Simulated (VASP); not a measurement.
# SiAg2HgSe4 (I-4) in VASP: further runs

The runs below take SiAg2HgSe4 through single point, with PBE.

Everything below comes from runs of VASP 6.6.1. Logs are shortened: lines on timing, memory, paths and dates and some standing lists are left out, and cuts for length are marked.

## 1. The cell of the first run

The structure is tetragonal, space group I-4 (No. 82). The conventional cell has a = 6.065 Å, b = 6.065 Å, c = 11.616 Å, α = 90.00°, β = 90.00°, γ = 90.00°. Ag (site symmetry -4) has 4 Se at 2.71 Å within 3.6 Å. Within 3.5 Å of Ag (site symmetry -4) lie 4 Se at 2.65 Å. Within 3.6 Å of Hg (site symmetry -4) lie 4 Se at 2.71 Å. Within 3.1 Å of Si (site symmetry -4) lie 4 Se at 2.32 Å. Se (site symmetry 1) has 1 Si at 2.32 Å and 2 Ag at 2.65 to 2.71 Å and 1 Hg at 2.71 Å within 3.1 Å.

## 2. Single point, PBE

Input file INCAR:

```
SYSTEM = SiAg2HgSe4
ALGO = Normal
EDIFF = 1E-6
ENCUT = 520
GGA = PE
ISIF = 2
ISMEAR = 0
LASPH = .True.
LCHARG = .False.
LREAL = .False.
LWAVE = .False.
NBANDS = 41
NELM = 60
PREC = Accurate
SIGMA = 0.01
```

Input file KPOINTS:

```
k-points
0
Gamma
  6 6 6
  0 0 0
```

Input file POSCAR:

```
SiAg2HgSe4
1.0
   -3.0325844075      3.0325844075      5.8081412490
    3.0325844075     -3.0325844075      5.8081412490
    3.0325844075      3.0325844075     -5.8081412490
Ag Hg Si Se
2 1 1 4
Direct
    0.0000000000      0.0000000000      0.0000000000
    0.7500000000      0.2500000000      0.5000000000
    0.2500000000      0.7500000000      0.5000000000
    0.5000000000      0.5000000000      0.0000000000
    0.1597280685      0.6067039652      0.9916350185
    0.3932960348      0.3849310533      0.5530241033
    0.6150689467      0.1680930500      0.0083649815
    0.8319069500      0.8402719315      0.4469758967
```

Potentials or basis: VASP PAW PBE potentials, release 64 (Ag, Hg, Si, Se).

The run is started by

```bash
cat potpaw_PBE.64/Ag/POTCAR potpaw_PBE.64/Hg/POTCAR potpaw_PBE.64/Si/POTCAR potpaw_PBE.64/Se/POTCAR > POTCAR
mpirun -np 1 vasp_std > vasp.out
```

OUTCAR:

```text
SYSTEM = SiAg2HgSe4
   EDIFF = 1E-6
   ENCUT = 520
   GGA = PE
   ISIF = 2
   ISMEAR = 0
   LASPH = .True.
   LREAL = .False.
   NELM = 60
   PREC = Accurate

 ion  position               nearest neighbor table
   1  0.000  0.000  0.000-   8 2.71   6 2.71   7 2.71   5 2.71
   2  0.750  0.250  0.500-   6 2.65   5 2.65   7 2.65   8 2.65
   3  0.250  0.750  0.500-   6 2.71   7 2.71   5 2.71   8 2.71
   4  0.500  0.500  0.000-   5 2.32   7 2.32   8 2.32   6 2.32
   5  0.160  0.607  0.992-   4 2.32   2 2.65   1 2.71   3 2.71
   6  0.393  0.385  0.553-   4 2.32   2 2.65   1 2.71   3 2.71
   7  0.615  0.168  0.008-   4 2.32   2 2.65   1 2.71   3 2.71
   8  0.832  0.840  0.447-   4 2.32   2 2.65   1 2.71   3 2.71

  LATTYP: Found a body centered tetragonal cell.
 ALAT       =     6.0651688150
 C/A-ratio  =     1.9152447116

  Lattice vectors:

 A1 = (  -3.0325844075,   3.0325844075,   5.8081412490)
 A2 = (   3.0325844075,  -3.0325844075,   5.8081412490)
 A3 = (   3.0325844075,   3.0325844075,  -5.8081412490)

Analysis of symmetry for initial positions (statically):
=====================================================================
 Subroutine PRICEL returns:
 Original cell was already a primitive cell.

 Routine SETGRP: Setting up the symmetry group for a
 body centered tetragonal supercell.

 Subroutine GETGRP returns: Found  4 space group operations
 (whereof  4 operations were pure point group operations)
 out of a pool of 16 trial point group operations.

The static configuration has the point symmetry S_4 .

Analysis of symmetry for dynamics (positions and initial velocities):
=====================================================================
 Subroutine PRICEL returns:
 Original cell was already a primitive cell.

 Routine SETGRP: Setting up the symmetry group for a
 body centered tetragonal supercell.

 Subroutine GETGRP returns: Found  4 space group operations
 (whereof  4 operations were pure point group operations)
 out of a pool of 16 trial point group operations.

The dynamic configuration has the point symmetry S_4 .

 Subroutine INISYM returns: Found  4 space group operations
 (whereof  4 operations are pure point group operations),
 and found     1 'primitive' translations

----------------------------------------------------------------------------------------

[... 109 lines left out ...]
   NFREE  =      0    steps in history (QN), initial steepest desc. (CG)
   ISIF   =      2    stress and relaxation
   ISYM   =      2    0-nonsym 1-usesym 2-fastsym
   POTIM  = 0.5000    time-step for ionic-motion
   TEBEG  =    0.0;   TEEND  =   0.0 temperature during run
   PSTRESS=    0.0 pullay stress
   NELECT =      62.0000    total number of electrons
   NUPDOWN=      -1.0000    fix difference up-down
   EMIN   =  10.00;   EMAX   =-10.00  energy-range for DOS
   EFERMI =   0.00;   METHOD = LEGACY
   ISMEAR =     0;   SIGMA  =   0.01  broadening in eV -4-tet -1-fermi 0-gaus
   EFERMI_NEDOS =   21; number of points for ismear=-14 and -15
   IALGO  =     38    algorithm
   IMIX   =      4    mixing-type and parameters
     AMIX     =   0.40;   BMIX     =  1.00
     AMIX_MAG =   1.60;   BMIX_MAG =  1.00
  volume/ion in A,a.u.               =      26.71       180.23
  Fermi-wavevector in a.u.,A,eV,Ry     =   1.083838  2.048157 15.982832  1.174705
  Thomas-Fermi vector in A             =   2.219914
   LORBIT       =      0    0 simple, 1 ext, 2 COOP (PROOUT), +10 PAW based schemes
   GGA     = PE    functional components
   LHFCALC =     F    Hartree Fock is set to
   AEXX    =    0.0000 exact exchange contribution
   IVDW    =     0    specifies the selected vdW correction
   LEPSILON=     F    determine dielectric tensor
   LRPA    =     F    only Hartree local field effects (RPA)
 non-spin polarized calculation
 Gauss-broadening in eV      SIGMA  =   0.01
  energy-cutoff  :      520.00
  volume of cell :      213.66
 maximum number of plane-waves:      5784
 NGX is ok and might be reduce to    54

 number of electron      61.9999997 magnetization

 Free energy of the ion-electron system (eV)
  ---------------------------------------------------
  ext. energy  EPLUGINS =         0.00000000
  ---------------------------------------------------
  free energy    TOTEN  =       -27.16382605 eV

  energy without entropy =      -27.16382605  energy(sigma->0) =      -27.16382605

 E-fermi :   2.5537     XC(G=0):  -8.9805

 val. band max:        2.4652330576   @ k =  -0.1667   0.3333   0.1667
 cond. band min:       2.7273453683   @ k =   0.0000   0.0000   0.0000
 fundamental gap:      0.2621123108
 Fermi energy:         2.5537149236

 k-point     1 :       0.0000    0.0000    0.0000
  band No.  band energies     occupation
      1     -11.1774      2.00000
      2     -10.0072      2.00000
      3     -10.0072      2.00000
      4      -9.9710      2.00000
      5      -5.0673      2.00000
      6      -3.8900      2.00000
[... 1045 lines left out ...]
     40       8.1497      0.00000
     41       8.3959      0.00000

 [... further k-points ...]

------------------------ aborting loop because EDIFF is reached ----------------------------------------

  FORCE on cell =-STRESS in cart. coord.  units (eV):
  Direction    XX          YY          ZZ          XY          YZ          ZX
  --------------------------------------------------------------------------------------
  -------------------------------------------------------------------------------------
  Total        0.1070444      0.1070444      0.0906284     -0.0000003      0.0000000     -0.0000000
  in kB        0.8026971      0.8026971      0.6795980     -0.0000021      0.0000000     -0.0000000
  external PRESSURE =       0.7616641 kB  Pullay stress =       0.0000000 kB

 VOLUME and BASIS-vectors are now :
 -----------------------------------------------------------------------------
  energy-cutoff  :      520.00
  volume of cell :      213.66
      direct lattice vectors                 reciprocal lattice vectors
    -3.032584407  3.032584407  5.808141249     0.000000000  0.164875872  0.086086061
     3.032584407 -3.032584407  5.808141249     0.164875872  0.000000000  0.086086061
     3.032584407  3.032584407 -5.808141249     0.164875872  0.164875872  0.000000000

 POSITION                                       TOTAL-FORCE (eV/Angst)
 -----------------------------------------------------------------------------------
      0.00000      0.00000      0.00000        -0.000000     -0.000000      0.000000
      0.00000      3.03258      2.90407        -0.000000     -0.000000     -0.000000
      3.03258      0.00000      2.90407        -0.000000     -0.000000      0.000000
      0.00000      0.00000      5.80814        -0.000000     -0.000000      0.000000
      4.36271      1.65172     -1.30801        -0.008592     -0.017329      0.007875
      1.65172      1.70246      1.30801        -0.017329      0.008592     -0.007875
     -1.33012      1.38086      4.50013         0.008592      0.017329      0.007875
      1.38086      1.33012      7.11615         0.017329     -0.008592     -0.007875
 -----------------------------------------------------------------------------------
    total drift:                               -0.000001     -0.000001     -0.000001

  FREE ENERGIE OF THE ION-ELECTRON SYSTEM (eV)
  ---------------------------------------------------
  free  energy   TOTEN  =       -27.1638260505 eV

  energy  without entropy=      -27.1638260505  energy(sigma->0) =      -27.16382605
```

stdout:

```text
POSCAR found type information on POSCAR AgHgSiSe
 POSCAR found :  4 types and       8 ions
 scaLAPACK will be used
 LDA part: xc-table for (Slater+PW92), standard interpolation
 POSCAR, INCAR and KPOINTS ok, starting setup
 FFT: planning ... GRIDC
 FFT: planning ... GRID_SOFT
 FFT: planning ... GRID
 WAVECAR not read
 entering main loop
```

Run time: 6.1 min. Hardware: 1 thread of Intel Xeon Platinum 8559C (Emerald Rapids), shared host; peak memory 0.57 GiB.

Results:

```yaml
Free_energy: -27.1638 eV
Pressure: 0.1 GPa
Largest_force: 0.021 eV/Å
Band_gap_on_the_k_mesh: 0.26 eV (least direct gap 0.31 eV)
```

Forces in eV/Å, atoms in the order of the input:
```
Ag   0.000  0.000  0.000
Ag   0.000  0.000  0.000
Hg   0.000  0.000  0.000
Si   0.000  0.000  0.000
Se  -0.009 -0.017  0.008
Se  -0.017  0.009 -0.008
Se   0.009  0.017  0.008
Se   0.017 -0.009 -0.008
```

Caveat: spin-orbit coupling is left out, which moves the levels of the heavy elements.

## 3. Single point, PBE (27.51 Å³/atom)

This run uses another cell than the first one, of 27.51 Å³/atom.

Input file INCAR:

```
PREC = Accurate ; ENCUT = 520
EDIFF = 1E-6 ; ISMEAR = 0
SIGMA = 0.01 ; LREAL = F
LASPH = T ; NELM = 80
ALGO = Normal ; ISIF = 2
LWAVE = F ; LCHARG = F
GGA = PE ; NBANDS = 41
```

Input file KPOINTS:

```
regular mesh
0
Gamma
  6 6 6
```

POSCAR, as its differences from that of step 2:

```diff
@@ -2,5 +2,5 @@
 1.0
-   -3.0325844075      3.0325844075      5.8081412490
-    3.0325844075     -3.0325844075      5.8081412490
-    3.0325844075      3.0325844075     -5.8081412490
+   -3.0626119485      3.0626119485      5.8656513382
+    3.0626119485     -3.0626119485      5.8656513382
+    3.0626119485      3.0626119485     -5.8656513382
 Ag Hg Si Se
```

Potentials or basis: VASP PAW PBE potentials, release 64 (Ag, Hg, Si, Se).

The run is started by

```bash
cat potpaw_PBE.64/Ag/POTCAR potpaw_PBE.64/Hg/POTCAR potpaw_PBE.64/Si/POTCAR potpaw_PBE.64/Se/POTCAR > POTCAR
mpirun -np 1 vasp_std > vasp.out
```

Wall time 5.9 min (1 thread of Intel Xeon Platinum 8559C (Emerald Rapids), shared host); peak memory 0.6 GiB.

The run converged. Its results:

```yaml
Free_energy: -27.1391 eV
Pressure: -1.3 GPa
Largest_force: 0.104 eV/Å
Band_gap_on_the_k_mesh: 0.19 eV (least direct gap 0.24 eV)
```

Forces on the atoms (eV/Å):
```
Ag   0.000  0.000  0.000
Ag   0.000  0.000  0.000
Hg   0.000  0.000  0.000
Si   0.000  0.000  0.000
Se  -0.065  0.061  0.053
Se   0.061  0.065 -0.053
Se   0.065 -0.061  0.053
Se  -0.061 -0.065 -0.053
```

Levels at points of the mesh, in eV from the valence-band top:
| k point | band 27 | band 28 | band 29 | band 30 | band 31 | band 32 | band 33 | band 34 | band 35 | band 36 |
| --- | --- | --- | --- | --- | --- | --- | --- | --- | --- | --- |
| (0.00, 0.00, 0.00) | -1.45 | -1.45 | -0.08 | -0.06 | -0.06 | 0.19 | 2.80 | 2.81 | 4.17 | 4.17 |
| (0.50, 0.00, 0.00) | -1.48 | -1.13 | -0.92 | -0.74 | -0.09 | 1.81 | 2.93 | 3.46 | 4.06 | 4.51 |
| (0.50, 0.50, 0.00) | -0.88 | -0.87 | -0.62 | -0.18 | -0.10 | 1.32 | 1.74 | 2.51 | 3.99 | 4.59 |
| (0.50, 0.50, 0.50) | -1.26 | -1.01 | -1.01 | -0.69 | -0.69 | 2.04 | 2.49 | 3.05 | 3.05 | 3.30 |

Caveat: spin-orbit coupling is left out, which moves the levels of the heavy elements. A k mesh can miss the band edges.
